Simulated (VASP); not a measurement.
A run of VASP 6.6.1:

Contents of POSCAR:

```
MgZnTe2
1.0
    2.2188780576      1.2810698439      7.3048485520
   -2.2188780576      1.2810698439      7.3048485520
    0.0000000000     -2.5621396877      7.3048485520
Mg Zn Te
1 1 2
Direct
    0.9995231910     -0.0004768090     -0.0004768090
    0.4999328939      0.4999328939      0.4999328939
    0.3789576326      0.3789576326      0.3789576326
    0.8715862825      0.8715862825      0.8715862825
```

File INCAR.step1:

```
ALGO = Normal
EDIFF = 1E-5
ENCUT = 660
GGA = PE
GGA_COMPAT = F
ISMEAR = 0
LASPH = T
LCHARG = F
LREAL = F
LWAVE = T
NBANDS = 21
NELM = 120
PREC = Accurate
SIGMA = 0.01
```

Contents of INCAR.step2:

```
ALGO = Normal
EDIFF = 1E-6
ENCUT = 660
GGA_COMPAT = F
ISIF = 2
ISMEAR = 0
ISTART = 1
LASPH = T
LCHARG = F
LMIXTAU = T
LREAL = F
LWAVE = F
METAGGA = R2SCAN
NBANDS = 21
NELM = 120
PREC = Accurate
SIGMA = 0.01
```

KPOINTS

```
k-points
0
Gamma
  4 4 4
```

Potentials or basis: VASP PAW PBE potentials, release 64 (Mg, Zn, Te).

Run with:

```console
$ cat potpaw_PBE.64/Mg/POTCAR potpaw_PBE.64/Zn/POTCAR potpaw_PBE.64/Te/POTCAR > POTCAR
$ cp INCAR.step1 INCAR
$ mpirun -np 1 vasp_std > vasp.out
$ cp INCAR.step2 INCAR
$ mpirun -np 1 vasp_std > vasp.out
```

Hardware: 1 thread of Intel Xeon 8259CL, on a shared host.

How long does it take, and how much memory?

It took 20 min on 1 thread of Intel Xeon 8259CL, on a shared host, peak memory 0.81 GiB. Counts: k points 13.
